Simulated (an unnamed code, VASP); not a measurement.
## Two plane-wave programs on Ir

Contents of INCAR:

```
PREC = Accurate
ENCUT = 520
EDIFF = 1E-6
ISMEAR = 1
SIGMA = 0.1
LREAL = False
LASPH = True
NELM = 60
ALGO = Normal
ISIF = 2
LWAVE = False
LCHARG = False
GGA = CA
NBANDS = 16
```

The input KPOINTS:

```
regular mesh
0
Gamma
  14 14 8
```

POSCAR

```
Ir
1.0
    2.7513780000      0.0137568900      0.0000000000
   -1.3637751850      2.3758845550      0.0000000000
    0.0000000000      0.0000000000      4.4622900000
Ir
2
Direct
    0.6666666667      0.3333333333      0.7500000000
    0.3333333333      0.6666666667      0.2500000000
```

Input for the unnamed code:

```yaml
crystal:
  lattice:
    - [2.751378, 0.013756889999999999, 0.0]
    - [-1.363775185, 2.3758845550000003, 0.0]
    - [0.0, 0.0, 4.46229]
  atoms:
    - { symbol: Ir, position: [0.6666666666666666, 0.3333333333333333, 0.75] }
    - { symbol: Ir, position: [0.3333333333333333, 0.6666666666666666, 0.25] }
basis:
  ecutwfc: 510.0
kpoints:
  mp_grid:
    grid: [14, 14, 8]
hamiltonian:
  xc: lda
scf:
  occupations:
    method: cold
    width: 0.1
output:
  stress: true
```

Alike in both runs: task single point; functional LDA; k mesh 14 × 14 × 8; no spin polarisation.

|  | VASP | unnamed code |
| --- | --- | --- |
| version | VASP 6.6.1 | unnamed code |
| potentials or method | VASP PAW LDA potentials, release 64 (Ir), cutoff 520 eV | plane waves, PAW |
| occupations | methfessel-paxton of order 1, width 0.1 eV | cold, width 0.1 eV |
| valence electrons in the cell | 18 | 34 |

|  | VASP | unnamed code | unnamed code less VASP |
| --- | --- | --- | --- |
| pressure (GPa) | -15.9 | -17.9 | -2.05 |
| traceless stress, the component that is largest in VASP (GPa) | -1.95 | -1.94 | +0.005 |

LDA's correlation is that of Perdew and Zunger in VASP and of Perdew and Wang (1992) in the unnamed code. VASP's potentials hold 18 valence electrons a cell and the unnamed code's 34, so a difference there can come from the potentials and not from the codes.

Neither program's run includes spin-orbit coupling.
